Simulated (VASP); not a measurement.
MgNb2O4: single point with PBE

MgNb2O4:

```
Mg Nb O
1.0
    -3.29816    3.29816    3.01079
     3.29816   -3.29816    3.01079
     3.29816    3.29816   -3.01079
Mg Nb O
1 2 4
Direct
  0.00000 0.00000 0.00000
  0.75000 0.25000 0.50000
  0.25000 0.75000 0.50000
  0.00000 0.69797 0.69797
  0.00000 0.30203 0.30203
  0.69797 0.00000 0.69797
  0.30203 0.00000 0.30203
```

The cell was generated, and may not be a known phase.

- Program: VASP 6.6.1
- Task: single point
- Functional: PBE
- Potentials or basis: VASP PAW PBE potentials, release 64 (Mg, Nb_sv, O)
- Cutoff: 600 eV
- k mesh: 3 × 3 × 3
- Occupations: gaussian, width 0.15 eV
- Spin: no spin polarisation
- Dipole correction: no
- Further INCAR settings: ALGO = Normal; EDIFF = 1e-06; NBANDS = 35

The pressure is -0.6 GPa. The band gap on the k mesh is zero (bands 26 and 27 overlap by 0.44 eV).

Stress tensor (GPa, compression positive):
```
-0.61  0.00  0.00
 0.00 -0.61  0.00
 0.00  0.00 -0.73
```

Levels at points of the mesh, in eV from the Fermi level:
```csv
k point,band 23,band 24,band 25,band 26,band 27,band 28,band 29,band 30
"(0.00, 0.00, 0.00)",-5.44,-4.09,-1.45,-0.29,-0.02,0.99,1.08,1.40
```

Wall time 68 s on 1 thread of Intel Xeon 8481C, with other jobs on the host, peak memory 0.33 GiB.

Caveat: the k points lie up to 0.47 Å⁻¹ apart.
